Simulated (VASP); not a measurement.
# La3Hf (Pm-3m) in VASP: a series of runs, part 2 of 2

VASP 6.6.1.

## 3. Relaxation of cell and atoms, r2SCAN, target pressure 20 GPa, at which the enthalpy is minimised

Contents of POSCAR:

```
La3Hf
1.0
    5.0451320000      0.0000000000      0.0000000000
    0.0000000000      5.0451320000      0.0000000000
    0.0000000000      0.0000000000      5.0451320000
Hf La
1 3
Direct
    0.0000000000      0.0000000000      0.0000000000
    0.5000000000      0.5000000000      0.0000000000
    0.5000000000      0.0000000000      0.5000000000
    0.0000000000      0.5000000000      0.5000000000
```

Contents of INCAR.step1:

```
SYSTEM = La3Hf
  ALGO = Normal
  EDIFF = 1E-5
  EDIFFG = -0.005
  ENCUT = 550
  GGA = PE
  GGA_COMPAT = .FALSE.
  IBRION = 2
  ISIF = 3
  ISMEAR = -1
  LASPH = .TRUE.
  LCHARG = .FALSE.
  LMAXMIX = 6
  LREAL = .FALSE.
  LWAVE = .TRUE.
  NELM = 200
  NELMIN = 4
  NSW = 100
  PREC = Accurate
  SIGMA = 0.05
```

Contents of INCAR.step2:

```
SYSTEM = La3Hf
  ALGO = Normal
  EDIFF = 1E-7
  EDIFFG = -0.01
  ENCUT = 550
  GGA_COMPAT = .FALSE.
  IBRION = 2
  ISIF = 3
  ISMEAR = -1
  ISTART = 1
  LASPH = .TRUE.
  LCHARG = .FALSE.
  LMAXMIX = 6
  LMIXTAU = .TRUE.
  LREAL = .FALSE.
  LWAVE = .FALSE.
  METAGGA = R2SCAN
  NELM = 200
  NELMIN = 4
  NSW = 60
  PREC = Accurate
  PSTRESS = 200.0
  SIGMA = 0.05
```

Contents of KPOINTS:

```
k-points
0
G
  5 5 5
  0 0 0
```

Potentials or basis: VASP PAW PBE potentials, release 64 (Hf_pv, La).

On the command line:

```console
> cat potpaw_PBE.64/Hf_pv/POTCAR potpaw_PBE.64/La/POTCAR > POTCAR
> cp INCAR.step1 INCAR
> mpirun -np 1 vasp_std > vasp.out
> cp INCAR.step2 INCAR
> mpirun -np 1 vasp_std > vasp.out
```

Wall time 23 min (1 thread of Oxide Virtual Turin-like, shared host); peak memory 0.26 GiB.

The run converged. Its results:

| Property | Result |
| --- | --- |
| Free energy | -131.7865 eV |
| Relaxed volume | 23.20 Å³/atom |
| Relaxed cell | a = 4.527 Å, b = 4.527 Å, c = 4.527 Å, α = 90.00°, β = 90.00°, γ = 90.00° |
| Space group after relaxing (to 0.1 Å) | Pm-3m (No. 221) |
| Energy change on relaxing (the run minimises the enthalpy) | +429.6 meV/atom |
| Ionic steps | 8 |
| Pressure after relaxing | 19.9 GPa |
| Band gap on the k mesh | zero (an odd number of electrons rules out a gap without spin polarisation) |

The path:
| step | energy change (eV) | largest force (eV/Å) | pressure (GPa) | volume (Å³) |
| --- | --- | --- | --- | --- |
| 1 | 0.0000 | 0.0000 | -0.10 | 128.42 |
| 2 | 8.5268 | 0.0000 | 76.74 | 67.16 |
| 3 | 1.4562 | 0.0000 | 17.55 | 95.04 |
| 4 | 1.6612 | 0.0000 | 19.42 | 93.26 |
| 5 | 1.7386 | 0.0000 | 20.11 | 92.63 |
| 6 | 1.7137 | 0.0000 | 19.89 | 92.83 |
| 7 | 1.7297 | 0.0000 | 20.27 | 92.70 |
| 8 | 1.7184 | 0.0000 | 19.93 | 92.79 |

Final structure:
```xyz
4
Lattice="4.5273 0.0000 0.0000 0.0000 4.5273 0.0000 0.0000 0.0000 4.5273" Properties=species:S:1:pos:R:3 pbc="T T T"
Hf    0.0000    0.0000    0.0000
La    2.2637    2.2637    0.0000
La    2.2637    0.0000    2.2637
La    4.5273    2.2637    2.2637
```

Levels at points of the mesh, in eV from the Fermi level:
```csv
k point,band 20,band 21,band 22,band 23,band 24,band 25
"(0.00, 0.00, 0.00)",-2.87,-2.87,-2.87,1.68,1.68,1.68
```

Caveat: the cell is relaxed towards a set pressure, so the run minimises the enthalpy, not the energy; the volume moved by over 15 % at a fixed basis, so the end points are rough; the PAW data sets were made with another functional, which shifts forces and pressure a little; spin-orbit coupling is left out, which moves the levels of the heavy elements.

## 4. Relaxation of cell and atoms, r2SCAN, target pressure 30 GPa, at which the enthalpy is minimised

POSCAR is that of step 3.

Contents of INCAR.step1:

```
PREC = Accurate
ENCUT = 550
ISMEAR = -1
SIGMA = 0.05
LREAL = False
LASPH = True
NELM = 200
GGA = PE
ALGO = Normal
EDIFF = 1E-5
LWAVE = True
LCHARG = False
GGA_COMPAT = False
IBRION = 2
ISIF = 3
EDIFFG = -0.005
NELMIN = 4
NSW = 100
LMAXMIX = 6
```

Contents of INCAR.step2:

```
PREC = Accurate
ENCUT = 550
EDIFF = 1E-7
ISMEAR = -1
SIGMA = 0.05
LREAL = False
LASPH = True
NELM = 200
ALGO = Normal
ISIF = 3
LWAVE = False
LCHARG = False
METAGGA = R2SCAN
LMIXTAU = True
IBRION = 2
NSW = 60
EDIFFG = -0.01
PSTRESS = 300.0
ISTART = 1
GGA_COMPAT = False
NELMIN = 4
LMAXMIX = 6
```

Contents of KPOINTS:

```
Automatic mesh
0
Gamma
  5 5 5
```

On the command line:

```console
> cat potpaw_PBE.64/Hf_pv/POTCAR potpaw_PBE.64/La/POTCAR > POTCAR
> cp INCAR.step1 INCAR
> mpirun -np 1 vasp_std > vasp.out
> cp INCAR.step2 INCAR
> mpirun -np 1 vasp_std > vasp.out
```

It took 22 min on 1 thread of Oxide Virtual Turin-like, shared host; peak memory 0.27 GiB.

It converged, with:

```
Free energy                                                : -130.6334 eV
Relaxed volume                                             : 21.32 Å³/atom
Relaxed cell                                               : a = 4.402 Å, b = 4.402 Å, c = 4.402 Å, α = 90.00°, β = 90.00°, γ = 90.00°
Space group after relaxing (to 0.1 Å)                      : Pm-3m (No. 221)
Energy change on relaxing (the run minimises the enthalpy) : +717.9 meV/atom
Ionic steps                                                : 8
Pressure after relaxing                                    : 30.0 GPa
Band gap on the k mesh                                     : zero (an odd number of electrons rules out a gap without spin polarisation)
```

The path:
| step | energy change (eV) | largest force (eV/Å) | pressure (GPa) | volume (Å³) |
| --- | --- | --- | --- | --- |
| 1 | 0.0000 | 0.0000 | -0.10 | 128.42 |
| 2 | 30.4237 | 0.0000 | 319.99 | 45.77 |
| 3 | 2.1530 | 0.0000 | 23.78 | 89.60 |
| 4 | 2.4922 | 0.0000 | 26.74 | 87.44 |
| 5 | 2.8764 | 0.0000 | 29.36 | 85.27 |
| 6 | 3.0191 | 0.0000 | 31.31 | 84.53 |
| 7 | 2.6687 | 0.0000 | 28.28 | 86.41 |
| 8 | 2.8715 | 0.0000 | 30.03 | 85.30 |

Final structure:
```
Hf La
1.0
     4.40195    0.00000    0.00000
     0.00000    4.40195    0.00000
     0.00000    0.00000    4.40195
Hf La
1 3
Direct
  0.00000 0.00000 0.00000
  0.50000 0.50000 0.00000
  0.50000 0.00000 0.50000
  0.00000 0.50000 0.50000
```

Levels at points of the mesh, in eV from the Fermi level:
| k point | band 20 | band 21 | band 22 | band 23 | band 24 | band 25 |
| --- | --- | --- | --- | --- | --- | --- |
| (0.00, 0.00, 0.00) | -3.25 | -3.25 | -2.66 | 1.69 | 1.69 | 1.69 |

Caveat: the cell is relaxed towards a set pressure, so the run minimises the enthalpy, not the energy; the volume moved by over 15 % at a fixed basis, so the end points are rough; the PAW data sets were made with another functional, which shifts forces and pressure a little; spin-orbit coupling is left out, which moves the levels of the heavy elements.

## 5. Summary

```tsv
cell	gap on the mesh (eV)	pressure (GPa)
relaxed to 10 GPa	none	10.0
relaxed to 20 GPa	none	19.9
relaxed to 30 GPa	none	30.0
```

Alike in all rows: task relaxation of cell and atoms; level r2SCAN; potentials or basis VASP PAW PBE potentials, release 64 (Hf_pv, La); no spin polarisation; k mesh 5 × 5 × 5; cutoff (eV) 550; smearing fermi-dirac 0.05 eV.

Caveats: the cell is relaxed towards a set pressure, so the run minimises the enthalpy, not the energy; the volume moved by over 15 % at a fixed basis, so the end points are rough; the PAW data sets were made with another functional, which shifts forces and pressure a little; spin-orbit coupling is left out, which moves the levels of the heavy elements.

Total energies depend on the potentials used, so only differences within one code and one set of settings carry meaning.
